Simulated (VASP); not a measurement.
# AlCo (Pm-3m) in VASP: single point with PBE

Aim: the single point of AlCo with PBE.

All numbers are computed with VASP 6.6.1; they aren't measurements. Logs are shortened: lines on timing, memory, paths and dates and some standing lists are left out, and cuts for length are marked.

### 1 The cell of the first run

Symmetry: Pm-3m, No. 221, cubic system. Conventional cell: a = 2.852 Å, b = 2.852 Å, c = 2.852 Å, α = 90.00°, β = 90.00°, γ = 90.00°. Within 3.3 Å of Al (site symmetry m-3m) lie 8 Co at 2.47 Å and 6 Al at 2.85 Å. Within 3.3 Å of Co (site symmetry m-3m) lie 8 Al at 2.47 Å and 6 Co at 2.85 Å.

### 2 Single point, PBE

INCAR reads:

```
SYSTEM = AlCo
ALGO     = Normal         ! electronic algorithm
EDIFF    = 1E-6           ! SCF threshold, eV
ENCUT    = 600            ! plane-wave cutoff, eV
GGA      = PE             ! functional
GGA_COMPAT= .False.      
ISIF     = 2              ! what is computed and relaxed
ISMEAR   = 1              ! smearing method
LASPH    = .True.         ! aspherical terms in the spheres
LCHARG   = .True.         ! write CHGCAR
LELF     = .True.         ! ELF
LREAL    = .False.        ! projectors in reciprocal space
LVHAR    = .True.       
LWAVE    = .False.        ! write WAVECAR
NBANDS   = 13             ! bands
NELM     = 120            ! most SCF steps
PREC     = Accurate       ! precision mode
SIGMA    = 0.1            ! smearing width, eV
```

KPOINTS reads:

```
k-points
0
Gamma
  14 14 14
  0 0 0
```

POSCAR reads:

```
AlCo
1.0
    2.8515461477      0.0000000000      0.0000000000
    0.0000000000      2.8515461477      0.0000000000
    0.0000000000      0.0000000000      2.8515461477
Al Co
1 1
Direct
    0.0000000000      0.0000000000      0.0000000000
    0.5000000000      0.5000000000      0.5000000000
```

Potentials or basis: VASP PAW PBE potentials, release 64 (Al, Co).

On the command line:

```bash
$ cat potpaw_PBE.64/Al/POTCAR potpaw_PBE.64/Co/POTCAR > POTCAR
$ mpirun -np 1 vasp_std > vasp.out
```

OUTCAR:

```text
SYSTEM = AlCo
   EDIFF = 1E-6
   ENCUT = 600
   GGA = PE
   ISIF = 2
   ISMEAR = 1
   LASPH = .True.
   LREAL = .False.
   NELM = 120
   PREC = Accurate

 ion  position               nearest neighbor table
   1  0.000  0.000  0.000-   2 2.47   2 2.47   2 2.47   2 2.47   2 2.47   2 2.47   2 2.47   2 2.47

   2  0.500  0.500  0.500-   1 2.47   1 2.47   1 2.47   1 2.47   1 2.47   1 2.47   1 2.47   1 2.47

  LATTYP: Found a simple cubic cell.
 ALAT       =     2.8515461477

  Lattice vectors:

 A1 = (   2.8515461477,   0.0000000000,   0.0000000000)
 A2 = (   0.0000000000,   2.8515461477,   0.0000000000)
 A3 = (   0.0000000000,   0.0000000000,   2.8515461477)

Analysis of symmetry for initial positions (statically):
=====================================================================
 Subroutine PRICEL returns:
 Original cell was already a primitive cell.

 Routine SETGRP: Setting up the symmetry group for a
 simple cubic supercell.

 Subroutine GETGRP returns: Found 48 space group operations
 (whereof 48 operations were pure point group operations)
 out of a pool of 48 trial point group operations.

The static configuration has the point symmetry O_h .

Analysis of symmetry for dynamics (positions and initial velocities):
=====================================================================
 Subroutine PRICEL returns:
 Original cell was already a primitive cell.

 Routine SETGRP: Setting up the symmetry group for a
 simple cubic supercell.

 Subroutine GETGRP returns: Found 48 space group operations
 (whereof 48 operations were pure point group operations)
 out of a pool of 48 trial point group operations.

The dynamic configuration has the point symmetry O_h .

 Subroutine INISYM returns: Found 48 space group operations
 (whereof 48 operations are pure point group operations),
 and found     1 'primitive' translations

----------------------------------------------------------------------------------------

                                     Primitive cell

  volume of cell :      23.1868

  direct lattice vectors                    reciprocal lattice vectors
     2.851546148  0.000000000  0.000000000     0.350686943  0.000000000  0.000000000
     0.000000000  2.851546148  0.000000000     0.000000000  0.350686943  0.000000000
     0.000000000  0.000000000  2.851546148     0.000000000  0.000000000  0.350686943

  length of vectors
     2.851546148  2.851546148  2.851546148     0.350686943  0.350686943  0.350686943

  position of ions in fractional coordinates (direct lattice)
     0.000000000  0.000000000  0.000000000
     0.500000000  0.500000000  0.500000000

  ion indices of the primitive-cell ions
   primitive index   ion index
                 1           1
                 2           2

----------------------------------------------------------------------------------------

 KPOINTS: k-points

Automatic generation of k-mesh.
 Grid dimensions read from file:
 generate k-points for:   14   14   14

 Generating k-lattice:

  Cartesian coordinates                     Fractional coordinates (reciprocal lattice)
     0.025049067  0.000000000  0.000000000     0.071428571  0.000000000  0.000000000
     0.000000000  0.025049067  0.000000000     0.000000000  0.071428571  0.000000000
     0.000000000  0.000000000  0.025049067     0.000000000  0.000000000  0.071428571

  Length of vectors
     0.025049067  0.025049067  0.025049067

  Shift w.r.t. Gamma in fractional coordinates (k-lattice)
     0.000000000  0.000000000  0.000000000

 Subroutine IBZKPT returns following result:
 ===========================================

 Found    120 irreducible k-points:

 Following reciprocal coordinates:
            Coordinates               Weight
  0.000000  0.000000  0.000000      1.000000
  0.071429  0.000000  0.000000      6.000000
  0.142857  0.000000  0.000000      6.000000
  0.214286  0.000000  0.000000      6.000000
  0.285714  0.000000  0.000000      6.000000
  0.357143  0.000000  0.000000      6.000000
[... 16 lines left out ...]
  0.285714  0.214286  0.000000     24.000000
  0.357143  0.214286  0.000000     24.000000
 [... further k-points ...]
   k-points           NKPTS =    120   k-points in BZ     NKDIM =    120   number of bands    NBANDS=     13
   number of dos      NEDOS =    301   number of ions     NIONS =      2
   total plane-waves  NPLWV =  13824
   dimension x,y,z NGX =    24 NGY =   24 NGZ =   24
   dimension x,y,z NGXF=    48 NGYF=   48 NGZF=   48
   ions per type =               1   1
   NGX,Y,Z   is equivalent  to a cutoff of  13.99, 13.99, 13.99 a.u.
   NGXF,Y,Z  is equivalent  to a cutoff of  27.98, 27.98, 27.98 a.u.
 SYSTEM =  AlCo
   PREC   = accura    normal or accurate (medium, high low for compatibility)
   ISTART =      0    job   : 0-new  1-cont  2-samecut
   ICHARG =      2    charge: 1-file 2-atom 10-const
   ISPIN  =      1    spin polarized calculation?
   LNONCOLLINEAR =      F non collinear calculations
   LSORBIT =      F    spin-orbit coupling
   LASPH  =      T    aspherical Exc in radial PAW
   ENCUT  =  600.0 eV  44.10 Ry    6.64 a.u.   5.70  5.70  5.70*2*pi/ulx,y,z
   NELM   =    120;   NELMIN=  2; NELMDL= -5     # of ELM steps
   EDIFF  = 0.1E-05   stopping-criterion for ELM
   LREAL  =      F    real-space projection
   EDIFFG = 0.1E-04   stopping-criterion for IOM
   NSW    =      0    number of steps for IOM
   IBRION =     -1    ionic relax: 0-MD 1-quasi-New 2-CG
   NFREE  =      0    steps in history (QN), initial steepest desc. (CG)
   ISIF   =      2    stress and relaxation
   ISYM   =      2    0-nonsym 1-usesym 2-fastsym
   POTIM  = 0.5000    time-step for ionic-motion
   TEBEG  =    0.0;   TEEND  =   0.0 temperature during run
   PSTRESS=    0.0 pullay stress
   NELECT =      12.0000    total number of electrons
   NUPDOWN=      -1.0000    fix difference up-down
   EMIN   =  10.00;   EMAX   =-10.00  energy-range for DOS
   EFERMI =   0.00;   METHOD = LEGACY
   ISMEAR =     1;   SIGMA  =   0.10  broadening in eV -4-tet -1-fermi 0-gaus
   EFERMI_NEDOS =   21; number of points for ismear=-14 and -15
   IALGO  =     38    algorithm
   IMIX   =      4    mixing-type and parameters
     AMIX     =   0.40;   BMIX     =  1.00
     AMIX_MAG =   1.60;   BMIX_MAG =  1.00
  volume/ion in A,a.u.               =      11.59        78.24
  Fermi-wavevector in a.u.,A,eV,Ry     =   1.314382  2.483821 23.505415  1.727599
  Thomas-Fermi vector in A             =   2.444639
   LORBIT       =      0    0 simple, 1 ext, 2 COOP (PROOUT), +10 PAW based schemes
   GGA     = PE    functional components
   LHFCALC =     F    Hartree Fock is set to
   AEXX    =    0.0000 exact exchange contribution
   IVDW    =     0    specifies the selected vdW correction
   LEPSILON=     F    determine dielectric tensor
   LRPA    =     F    only Hartree local field effects (RPA)
 non-spin polarized calculation
 Methfessel and Paxton  Order N= 1 SIGMA  =   0.10
  energy-cutoff  :      600.00
  volume of cell :       23.19
 maximum number of plane-waves:       804
 NGX is ok and might be reduce to    24

 number of electron      11.9999996 magnetization

 Free energy of the ion-electron system (eV)
  ---------------------------------------------------
  ext. energy  EPLUGINS =         0.00000000
  ---------------------------------------------------
  free energy    TOTEN  =       -11.98903894 eV

  energy without entropy =      -11.99020930  energy(sigma->0) =      -11.98942906

 E-fermi :  10.5908     XC(G=0): -12.2571

 val. band max:       10.5607796578   @ k =   0.5000   0.3571   0.0714
 cond. band min:      10.6345583742   @ k =   0.5000   0.2857   0.0000
 fundamental gap:      0.0737787164
 Fermi energy:        10.5907759003

 k-point     1 :       0.0000    0.0000    0.0000
  band No.  band energies     occupation
      1      -0.5108      2.00000
      2       7.6021      2.00000
      3       7.6021      2.00000
      4       9.7130      2.00000
      5       9.7130      2.00000
      6       9.7130      2.00000
      7      16.5096      0.00000
      8      16.5096      0.00000
      9      16.5096      0.00000
     10      19.2803      0.00000
     11      19.2803      0.00000
     12      25.6740      0.00000
     13      32.1511      0.00000

 k-point     2 :       0.0714    0.0000    0.0000
  band No.  band energies     occupation
      1      -0.4142      2.00000
      2       7.5924      2.00000
      3       7.6289      2.00000
      4       9.6609      2.00000
      5       9.6609      2.00000
      6       9.7184      2.00000
      7      15.5878      0.00000
      8      16.6447      0.00000
      9      16.6447      0.00000
     10      19.2680      0.00000
     11      20.1307      0.00000
     12      25.9882      0.00000
     13      31.0612      0.00000

 k-point     3 :       0.1429    0.0000    0.0000
  band No.  band energies     occupation
      1      -0.1259      2.00000
      2       7.5354      2.00000
      3       7.7051      2.00000
      4       9.5215      2.00000
      5       9.5215      2.00000
      6       9.7337      2.00000
      7      14.0534      0.00000
      8      17.0341      0.00000
      9      17.0341      0.00000
     10      19.2317      0.00000
     11      21.4212      0.00000
     12      26.9772      0.00000
     13      29.3336      0.00000

 k-point     4 :       0.2143    0.0000    0.0000
  band No.  band energies     occupation
      1       0.3489      2.00000
      2       7.3398      2.00000
      3       7.8184      2.00000
      4       9.3345      2.00000
      5       9.3345      2.00000
      6       9.7558      2.00000
      7      12.6427      0.00000
      8      17.6403      0.00000
      9      17.6403      0.00000
     10      19.1740      0.00000
     11      22.4804      0.00000
     12      27.6052      0.00000
     13      27.6052      0.00000

 k-point     5 :       0.2857    0.0000    0.0000
  band No.  band energies     occupation
      1       1.0015      2.00000
      2       6.8628      2.00000
      3       7.9488      2.00000
      4       9.1433      2.00000
      5       9.1433      2.00000
      6       9.7806      2.00000
      7      11.6055     -0.00000
      8      18.4228      0.00000
      9      18.4228      0.00000
     10      19.1016      0.00000
     11      23.3407      0.00000
     12      25.9671      0.00000
     13      25.9671      0.00000
[... 257 lines left out ...]
 k-point    22 :       0.2143    0.2143    0.0000
  band No.  band energies     occupation
      1       1.1793      2.00000
      2       7.6381      2.00000
      3       7.6464      2.00000
      4       8.9027      2.00000
      5       9.3421      2.00000
      6       9.4564      2.00000
      7      12.7799      0.00000
      8      14.1929      0.00000
      9      18.7119      0.00000
     10      20.4208      0.00000
     11      23.5967      0.00000
     12      25.7170      0.00000
     13      27.9394      0.00000

 k-point    23 :       0.2857    0.2143    0.0000
  band No.  band energies     occupation
      1       1.8057      2.00000
      2       7.2237      2.00000
      3       7.8382      2.00000
      4       8.7851      2.00000
      5       9.2028      2.00000
      6       9.4488      2.00000
      7      11.9455     -0.00000
      8      14.3957      0.00000
      9      19.4588      0.00000
     10      19.9223      0.00000
     11      22.8298      0.00000
     12      26.5145      0.00000
     13      26.9388      0.00000

 k-point    24 :       0.3571    0.2143    0.0000
  band No.  band energies     occupation
      1       2.5830      2.00000
      2       6.5016      2.00000
      3       8.0450      2.00000
      4       8.7167      2.00000
      5       9.0558      2.00000
      6       9.4734      2.00000
      7      11.2108     -0.00000
      8      15.0094      0.00000
      9      18.9427      0.00000
     10      20.3466      0.00000
     11      22.6764      0.00000
     12      25.0602      0.00000
     13      27.3425      0.00000

 [... further k-points ...]
[... 5 lines left out ...]
  --------------------------------------------------------------------------------------
  -------------------------------------------------------------------------------------
  Total       -0.0060352     -0.0060352     -0.0060352      0.0000000      0.0000000     -0.0000000
  in kB       -0.4170266     -0.4170266     -0.4170266      0.0000000      0.0000000     -0.0000000
  external PRESSURE =      -0.4170266 kB  Pullay stress =       0.0000000 kB

 VOLUME and BASIS-vectors are now :
 -----------------------------------------------------------------------------
  energy-cutoff  :      600.00
  volume of cell :       23.19
      direct lattice vectors                 reciprocal lattice vectors
     2.851546148  0.000000000  0.000000000     0.350686943  0.000000000  0.000000000
     0.000000000  2.851546148  0.000000000     0.000000000  0.350686943  0.000000000
     0.000000000  0.000000000  2.851546148     0.000000000  0.000000000  0.350686943

 POSITION                                       TOTAL-FORCE (eV/Angst)
 -----------------------------------------------------------------------------------
      0.00000      0.00000      0.00000         0.000000      0.000000      0.000000
      1.42577      1.42577      1.42577         0.000000      0.000000      0.000000
 -----------------------------------------------------------------------------------
    total drift:                                0.000000      0.000000     -0.000000

  FREE ENERGIE OF THE ION-ELECTRON SYSTEM (eV)
  ---------------------------------------------------
  free  energy   TOTEN  =       -11.9890389367 eV

  energy  without entropy=      -11.9902093003  energy(sigma->0) =      -11.98942906
```

It took 20 s on 1 thread of Intel Xeon 8481C, shared host; peak memory 0.17 GiB.

Results:

* Free energy: -11.9890 eV
* Pressure: 0.0 GPa
* Band gap on the k mesh: zero (bands 6 and 7 overlap by 2.63 eV)

Levels at points of the mesh, in eV from the Fermi level:
| k point | band 4 | band 5 | band 6 | band 7 | band 8 | band 9 |
| --- | --- | --- | --- | --- | --- | --- |
| (0.00, 0.00, 0.00) | -0.88 | -0.88 | -0.88 | 5.92 | 5.92 | 5.92 |
| (0.50, 0.00, 0.00) | -1.75 | -1.75 | -0.77 | 0.14 | 8.36 | 10.56 |
| (0.50, 0.50, 0.00) | -2.71 | -1.54 | -1.54 | -0.28 | 2.38 | 3.40 |
| (0.50, 0.50, 0.50) | -0.24 | -0.24 | 2.35 | 2.35 | 2.35 | 4.06 |

Caveat: the run has no spin polarisation.

The gap in the log of VASP goes by the Fermi energy; the results here count the filled bands.